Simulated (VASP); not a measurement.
# PaS (F-43m) in VASP: notebook

Runs on PaS. Level: PBE. Tasks: single point.

Program: VASP 6.6.1. These are calculated values, not measurements. Logs are shortened: lines on timing, memory, paths and dates and some standing lists are left out, and cuts for length are marked.

## Step 1: The cell of the first run

It takes space group F-43m (No. 216, cubic). The conventional cell has a = 6.254 Å, b = 6.254 Å, c = 6.254 Å, α = 90.00°, β = 90.00°, γ = 90.00°. Pa (site symmetry -43m) has 4 S at 2.71 Å within 3.6 Å. S (site symmetry -43m) has 4 Pa at 2.71 Å within 3.6 Å.

## Step 2: Single point, PBE, collinear spin

The input, INCAR:

```
SYSTEM = PaS
PREC = Accurate
ENCUT = 520
EDIFF = 1E-6
ISMEAR = 0
SIGMA = 0.05
LREAL = .False.
LASPH = .True.
NELM = 150
ALGO = Fast
ISIF = 2
LWAVE = .False.
LCHARG = .False.
ISPIN = 2
MAGMOM = 2 0
LORBIT = 11
LMAXMIX = 6
GGA = PE
NBANDS = 20
```

The input, KPOINTS:

```
Automatic mesh
0
Gamma
  10 10 10
  0 0 0
```

The input, POSCAR:

```
PaS
1.0
    0.0000000000      3.1272486003      3.1272486003
    3.1272486003      0.0000000000      3.1272486003
    3.1272486003      3.1272486003      0.0000000000
Pa S
1 1
Direct
    0.0000000000      0.0000000000      0.0000000000
    0.2500000000      0.2500000000      0.2500000000
```

Potentials or basis: VASP PAW PBE potentials, release 64 (Pa, S).

Started as:

```bash
cat potpaw_PBE.64/Pa/POTCAR potpaw_PBE.64/S/POTCAR > POTCAR
mpirun -np 1 vasp_std > vasp.out
```

OUTCAR:

```text
SYSTEM = PaS
   PREC = Accurate
   ENCUT = 520
   EDIFF = 1E-6
   ISMEAR = 0
   LREAL = .False.
   LASPH = .True.
   NELM = 150
   ISIF = 2
   ISPIN = 2
   LORBIT = 11
   GGA = PE

 ion  position               nearest neighbor table
   1  0.000  0.000  0.000-   2 2.71   2 2.71   2 2.71   2 2.71
   2  0.250  0.250  0.250-   1 2.71   1 2.71   1 2.71   1 2.71

  LATTYP: Found a face centered cubic cell.
 ALAT       =     6.2544972006

  Lattice vectors:

 A1 = (   0.0000000000,   3.1272486003,   3.1272486003)
 A2 = (   3.1272486003,   0.0000000000,   3.1272486003)
 A3 = (   3.1272486003,   3.1272486003,   0.0000000000)

Analysis of symmetry for initial positions (statically):
=====================================================================
 Subroutine PRICEL returns:
 Original cell was already a primitive cell.

 Routine SETGRP: Setting up the symmetry group for a
 face centered cubic supercell.

 Subroutine GETGRP returns: Found 24 space group operations
 (whereof 24 operations were pure point group operations)
 out of a pool of 48 trial point group operations.

The static configuration has the point symmetry T_d .

Analysis of symmetry for dynamics (positions and initial velocities):
=====================================================================
 Subroutine PRICEL returns:
 Original cell was already a primitive cell.

 Routine SETGRP: Setting up the symmetry group for a
 face centered cubic supercell.

 Subroutine GETGRP returns: Found 24 space group operations
 (whereof 24 operations were pure point group operations)
 out of a pool of 48 trial point group operations.

The dynamic configuration has the point symmetry T_d .

Analysis of structural, dynamic, and magnetic symmetry:
=====================================================================
 Subroutine PRICEL returns:
 Original cell was already a primitive cell.

 Routine SETGRP: Setting up the symmetry group for a
 face centered cubic supercell.

 Subroutine GETGRP returns: Found 24 space group operations
 (whereof 24 operations were pure point group operations)
 out of a pool of 48 trial point group operations.

The overall configuration has the point symmetry T_d .

 Subroutine INISYM returns: Found 24 space group operations
 (whereof 24 operations are pure point group operations),
 and found     1 'primitive' translations

----------------------------------------------------------------------------------------

                                     Primitive cell

  volume of cell :      61.1670

  direct lattice vectors                    reciprocal lattice vectors
     0.000000000  3.127248600  3.127248600    -0.159884954  0.159884954  0.159884954
     3.127248600  0.000000000  3.127248600     0.159884954 -0.159884954  0.159884954
     3.127248600  3.127248600  0.000000000     0.159884954  0.159884954 -0.159884954

  length of vectors
     4.422597383  4.422597383  4.422597383     0.276928864  0.276928864  0.276928864

  position of ions in fractional coordinates (direct lattice)
     0.000000000  0.000000000  0.000000000
     0.250000000  0.250000000  0.250000000

  ion indices of the primitive-cell ions
   primitive index   ion index
                 1           1
                 2           2

----------------------------------------------------------------------------------------

 KPOINTS: Automatic mesh

Automatic generation of k-mesh.
 Grid dimensions read from file:
 generate k-points for:   10   10   10

 Generating k-lattice:

  Cartesian coordinates                     Fractional coordinates (reciprocal lattice)
    -0.015988495  0.015988495  0.015988495     0.100000000  0.000000000  0.000000000
     0.015988495 -0.015988495  0.015988495     0.000000000  0.100000000  0.000000000
     0.015988495  0.015988495 -0.015988495     0.000000000  0.000000000  0.100000000

  Length of vectors
     0.027692886  0.027692886  0.027692886

  Shift w.r.t. Gamma in fractional coordinates (k-lattice)
     0.000000000  0.000000000  0.000000000

 Subroutine IBZKPT returns following result:
 ===========================================

 Found     47 irreducible k-points:

 Following reciprocal coordinates:
            Coordinates               Weight
  0.000000  0.000000  0.000000      1.000000
  0.100000  0.000000  0.000000      8.000000
  0.200000  0.000000  0.000000      8.000000
  0.300000  0.000000  0.000000      8.000000
  0.400000  0.000000  0.000000      8.000000
  0.500000  0.000000  0.000000      4.000000
[... 16 lines left out ...]
  0.300000  0.300000  0.000000      6.000000
  0.400000  0.300000  0.000000     24.000000
 [... further k-points ...]
   k-points           NKPTS =     47   k-points in BZ     NKDIM =     47   number of bands    NBANDS=     20
   number of dos      NEDOS =    301   number of ions     NIONS =      2
   total plane-waves  NPLWV =  46656
   dimension x,y,z NGX =    36 NGY =   36 NGZ =   36
   dimension x,y,z NGXF=    72 NGYF=   72 NGZF=   72
   ions per type =               1   1
   NGX,Y,Z   is equivalent  to a cutoff of  13.53, 13.53, 13.53 a.u.
   NGXF,Y,Z  is equivalent  to a cutoff of  27.06, 27.06, 27.06 a.u.
 SYSTEM =  PaS
   PREC   = accura    normal or accurate (medium, high low for compatibility)
   ISTART =      0    job   : 0-new  1-cont  2-samecut
   ICHARG =      2    charge: 1-file 2-atom 10-const
   ISPIN  =      2    spin polarized calculation?
   LNONCOLLINEAR =      F non collinear calculations
   LSORBIT =      F    spin-orbit coupling
   LASPH  =      T    aspherical Exc in radial PAW
   ENCUT  =  520.0 eV  38.22 Ry    6.18 a.u.   8.22  8.22  8.22*2*pi/ulx,y,z
   NELM   =    150;   NELMIN=  2; NELMDL= -5     # of ELM steps
   EDIFF  = 0.1E-05   stopping-criterion for ELM
   LREAL  =      F    real-space projection
   EDIFFG = 0.1E-04   stopping-criterion for IOM
   NSW    =      0    number of steps for IOM
   IBRION =     -1    ionic relax: 0-MD 1-quasi-New 2-CG
   NFREE  =      0    steps in history (QN), initial steepest desc. (CG)
   ISIF   =      2    stress and relaxation
   ISYM   =      2    0-nonsym 1-usesym 2-fastsym
   POTIM  = 0.5000    time-step for ionic-motion
   TEBEG  =    0.0;   TEEND  =   0.0 temperature during run
   PSTRESS=    0.0 pullay stress
   NELECT =      19.0000    total number of electrons
   NUPDOWN=      -1.0000    fix difference up-down
   EMIN   =  10.00;   EMAX   =-10.00  energy-range for DOS
   EFERMI =   0.00;   METHOD = LEGACY
   ISMEAR =     0;   SIGMA  =   0.05  broadening in eV -4-tet -1-fermi 0-gaus
   EFERMI_NEDOS =   21; number of points for ismear=-14 and -15
   IALGO  =     68    algorithm
   IMIX   =      4    mixing-type and parameters
     AMIX     =   0.40;   BMIX     =  1.00
     AMIX_MAG =   1.60;   BMIX_MAG =  1.00
  volume/ion in A,a.u.               =      30.58       206.39
  Fermi-wavevector in a.u.,A,eV,Ry     =   1.108716  2.095169 16.724976  1.229251
  Thomas-Fermi vector in A             =   2.245247
   LORBIT       =     11    0 simple, 1 ext, 2 COOP (PROOUT), +10 PAW based schemes
   GGA     = PE    functional components
   LHFCALC =     F    Hartree Fock is set to
   AEXX    =    0.0000 exact exchange contribution
   IVDW    =     0    specifies the selected vdW correction
   LEPSILON=     F    determine dielectric tensor
   LRPA    =     F    only Hartree local field effects (RPA)
 spin polarized calculation
 RMM-DIIS sequential band-by-band and
 Gauss-broadening in eV      SIGMA  =   0.05
  energy-cutoff  :      520.00
  volume of cell :       61.17
 maximum number of plane-waves:      1676
 NGX is ok and might be reduce to    36
   NGX = 17   NGY = 17   NGZ = 17

 number of electron      18.9999999 magnetization       2.5154356

 Free energy of the ion-electron system (eV)
  ---------------------------------------------------
  ext. energy  EPLUGINS =         0.00000000
  ---------------------------------------------------
  free energy    TOTEN  =       -14.84284580 eV

  energy without entropy =      -14.83205506  energy(sigma->0) =      -14.83745043

 E-fermi :   7.1062     XC(G=0):  -9.4200

 val. band max:        7.1053858945   @ k =  -0.4000   0.4000   0.1000
 cond. band min:       7.1065657505   @ k =   0.4000   0.2000   0.1000
 fundamental gap:      0.0011798559
 Fermi energy:         7.1062187210

 spin component 1

 k-point     1 :       0.0000    0.0000    0.0000
  band No.  band energies     occupation
      1     -35.6921      1.00000
      2     -12.1694      1.00000
      3     -12.1694      1.00000
      4     -12.1694      1.00000
      5      -7.2642      1.00000
      6       1.7899      1.00000
[... 12 lines left out ...]
     19      12.1706      0.00000
     20      12.1706      0.00000
[... 507 lines left out ...]
 k-point    24 :       0.4000    0.3000    0.0000
  band No.  band energies     occupation
      1     -35.6785      1.00000
      2     -12.7404      1.00000
      3     -12.3132      1.00000
      4     -12.2973      1.00000
      5      -6.2823      1.00000
      6       1.2001      1.00000
[... 12 lines left out ...]
     19      10.7547      0.00000
     20      11.1584      0.00000

 [... further k-points ...]

 spin component 2

 k-point     1 :       0.0000    0.0000    0.0000
  band No.  band energies     occupation
      1     -34.7994      1.00000
      2     -11.3870      1.00000
      3     -11.3870      1.00000
      4     -11.3870      1.00000
      5      -7.1398      1.00000
      6       2.0870      1.00000
[... 12 lines left out ...]
     19      12.8383      0.00000
     20      12.8383      0.00000
[... 507 lines left out ...]
 k-point    24 :       0.4000    0.3000    0.0000
  band No.  band energies     occupation
      1     -34.7853      1.00000
      2     -12.0221      1.00000
      3     -11.5347      1.00000
      4     -11.5188      1.00000
      5      -6.1215      1.00000
      6       1.5835      1.00000
[... 12 lines left out ...]
     19      11.5168      0.00000
     20      11.9470      0.00000

 [... further k-points ...]
[... 5 lines left out ...]
  --------------------------------------------------------------------------------------
  -------------------------------------------------------------------------------------
  Total       -0.8542317     -0.8542317     -0.8542317      0.0000000      0.0000000      0.0000000
  in kB      -22.3753101    -22.3753101    -22.3753101      0.0000000      0.0000000      0.0000000
  external PRESSURE =     -22.3753101 kB  Pullay stress =       0.0000000 kB

 VOLUME and BASIS-vectors are now :
 -----------------------------------------------------------------------------
  energy-cutoff  :      520.00
  volume of cell :       61.17
      direct lattice vectors                 reciprocal lattice vectors
     0.000000000  3.127248600  3.127248600    -0.159884954  0.159884954  0.159884954
     3.127248600  0.000000000  3.127248600     0.159884954 -0.159884954  0.159884954
     3.127248600  3.127248600  0.000000000     0.159884954  0.159884954 -0.159884954

 POSITION                                       TOTAL-FORCE (eV/Angst)
 -----------------------------------------------------------------------------------
      0.00000      0.00000      0.00000         0.000000      0.000000      0.000000
      1.56362      1.56362      1.56362        -0.000000     -0.000000     -0.000000
 -----------------------------------------------------------------------------------
    total drift:                                0.000000      0.000000      0.000000

  FREE ENERGIE OF THE ION-ELECTRON SYSTEM (eV)
  ---------------------------------------------------
  free  energy   TOTEN  =       -14.8428457962 eV

  energy  without entropy=      -14.8320550643  energy(sigma->0) =      -14.83745043

 total charge

# of ion       s       p       d       f       tot
--------------------------------------------------
    1        2.121   5.846   1.013   1.563  10.543
    2        1.331   2.449   0.000   0.000   3.780
--------------------------------------------------
tot          3.452   8.295   1.013   1.563  14.323

 magnetization (x)

# of ion       s       p       d       f       tot
--------------------------------------------------
    1        0.026   0.043   0.332   1.293   1.695
    2       -0.003  -0.027   0.000   0.000  -0.030
--------------------------------------------------
tot          0.023   0.016   0.332   1.293   1.664
```

It took 9.2 min on 1 thread of AMD EPYC 7R13 (Zen 3), shared host; peak memory 0.29 GiB.

Results:

* Free energy: -14.8428 eV
* Pressure: -2.2 GPa
* Net moment: 2.52 μB per cell
* Site moments: Pa +1.70; S -0.03 μB
* Valence electrons inside the program's atomic spheres: Pa 10.54; S 3.78

Levels at points of the mesh, in eV from the Fermi level:
Spin up:
| k point | band 9 | band 10 | band 11 | band 12 | band 13 | band 14 |
| --- | --- | --- | --- | --- | --- | --- |
| (0.00, 0.00, 0.00) | -1.97 | 0.20 | 0.20 | 0.20 | 0.61 | 0.61 |
| (0.50, 0.00, 0.00) | -0.66 | -0.26 | -0.09 | -0.09 | 0.48 | 0.48 |
| (0.50, 0.50, 0.00) | -1.07 | -0.45 | -0.02 | 0.19 | 0.19 | 0.64 |
Spin down:
| k point | band 4 | band 5 | band 6 | band 7 | band 8 | band 9 | band 10 | band 11 | band 12 | band 13 |
| --- | --- | --- | --- | --- | --- | --- | --- | --- | --- | --- |
| (0.00, 0.00, 0.00) | -18.49 | -14.25 | -5.02 | -5.02 | -5.02 | -0.74 | 1.08 | 1.08 | 1.08 | 1.50 |
| (0.50, 0.00, 0.00) | -18.56 | -13.35 | -4.60 | -4.56 | -4.56 | 0.51 | 0.56 | 0.78 | 0.78 | 1.32 |
| (0.50, 0.50, 0.00) | -18.66 | -13.02 | -5.65 | -3.71 | -3.71 | 0.12 | 0.40 | 0.84 | 1.02 | 1.02 |

Caveat: spin-orbit coupling is left out, which moves the levels of the heavy elements.

## Step 3: Single point, PBE, collinear spin

This run uses another cell than the first one, of 29.21 Å³/atom.

The input, INCAR:

```
PREC = Accurate
ENCUT = 520
EDIFF = 1E-6
ISMEAR = 0
SIGMA = 0.05
LREAL = False
LASPH = True
NELM = 150
ALGO = Fast
ISIF = 2
LWAVE = False
LCHARG = False
ISPIN = 2
MAGMOM = 0.74 0
LORBIT = 11
LMAXMIX = 6
GGA = PE
NBANDS = 20
```

The input, KPOINTS:

```
Automatic mesh
0
Gamma
  10 10 10
```

The input, POSCAR:

```
PaS
1.0
    0.0000000000      3.0798399070      3.0798399070
    3.0798399070      0.0000000000      3.0798399070
    3.0798399070      3.0798399070      0.0000000000
Pa S
1 1
Direct
    0.0000000000      0.0000000000      0.0000000000
    0.2500000000      0.2500000000      0.2500000000
```

Potentials or basis: VASP PAW PBE potentials, release 64 (Pa, S).

Started as:

```bash
cat potpaw_PBE.64/Pa/POTCAR potpaw_PBE.64/S/POTCAR > POTCAR
mpirun -np 1 vasp_std > vasp.out
```

Run time: 3.8 min. Hardware: 1 thread of AMD EPYC 7R13 (Zen 3), shared host; peak memory 0.25 GiB.

The run converged. Its results:

* Free energy: -14.8790 eV
* Pressure: -0.2 GPa
* Net moment: 1.06 μB per cell
* Site moments: Pa +0.83; S -0.01 μB
* Valence electrons inside the program's atomic spheres: Pa 10.55; S 3.80

Levels at points of the mesh, in eV from the Fermi level:
Spin up:
| k point | band 6 | band 7 | band 8 | band 9 | band 10 | band 11 | band 12 | band 13 | band 14 | band 15 |
| --- | --- | --- | --- | --- | --- | --- | --- | --- | --- | --- |
| (0.00, 0.00, 0.00) | -5.31 | -5.31 | -5.31 | -1.52 | 0.23 | 0.23 | 0.23 | 0.73 | 0.73 | 0.73 |
| (0.50, 0.00, 0.00) | -4.81 | -4.81 | -4.80 | -0.40 | -0.28 | 0.06 | 0.06 | 0.45 | 0.45 | 0.75 |
| (0.50, 0.50, 0.00) | -5.99 | -3.83 | -3.83 | -0.52 | -0.42 | 0.09 | 0.17 | 0.17 | 0.62 | 0.83 |
Spin down:
| k point | band 6 | band 7 | band 8 | band 9 | band 10 | band 11 | band 12 | band 13 |
| --- | --- | --- | --- | --- | --- | --- | --- | --- |
| (0.00, 0.00, 0.00) | -5.20 | -5.20 | -5.20 | -1.11 | 0.71 | 0.71 | 0.71 | 1.04 |
| (0.50, 0.00, 0.00) | -4.69 | -4.69 | -4.65 | 0.05 | 0.22 | 0.35 | 0.35 | 0.95 |
| (0.50, 0.50, 0.00) | -5.82 | -3.73 | -3.73 | -0.28 | 0.11 | 0.37 | 0.62 | 0.62 |

Caveat: spin-orbit coupling is left out, which moves the levels of the heavy elements.
